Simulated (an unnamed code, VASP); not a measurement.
Two plane-wave programs on NaFeAs

```
Na As Fe
1.0
     3.81507    0.00000    0.00000
     0.00000    3.81507    0.00000
     0.00000    0.00000   22.98000
Na As Fe
2 2 2
Direct
  0.00000 0.50000 0.39342
  0.50000 0.00000 0.60658
  0.50000 0.00000 0.44230
  0.00000 0.50000 0.55770
  0.00000 0.00000 0.50000
  0.50000 0.50000 0.50000
```

Alike in both runs: task single point; functional PBE; k mesh 6 × 6 × 1; occupations gaussian, width 0.05 eV; no spin polarisation.

|  | VASP | unnamed code |
| --- | --- | --- |
| version | VASP 6.6.1 | unnamed code |
| potentials or method | VASP PAW PBE potentials, release 64 (Na_pv, As, Fe) | scalar-relativistic, plane waves, PAW |
| plane-wave cutoff (eV) | 520 | 420 |
| valence electrons in the cell | 40 | 80 |

The unnamed code gave:

| Item | Value |
| --- | --- |
| rms of the force components (eV/Å) | 0.033 |

**Question.** Which values does VASP return?

**Answer.** rms of the force components (eV/Å): 0.036.

VASP's potentials hold 40 valence electrons a cell and the unnamed code's 80, so a difference there can come from the potentials and not from the codes.

Cost of the runs:

|  | VASP | unnamed code |
| --- | --- | --- |
| wall time | not given | 1.1 s |
| run on | 1 core | 8 threads |
| processor | Intel Xeon 8259CL | Intel Xeon 6975P-C (Granite Rapids) |
| launch command | `mpirun -np 1 vasp_std > vasp.out` | `dft run input.yaml --threads 8 --pin off --max-ram 22528MiB --backend cpu --events-out ev --progress --plain --runs-dir out` |

Each run was timed once on a host shared with other jobs, which can slow it. A time includes anything else that the run computed. The unnamed code was a development build.
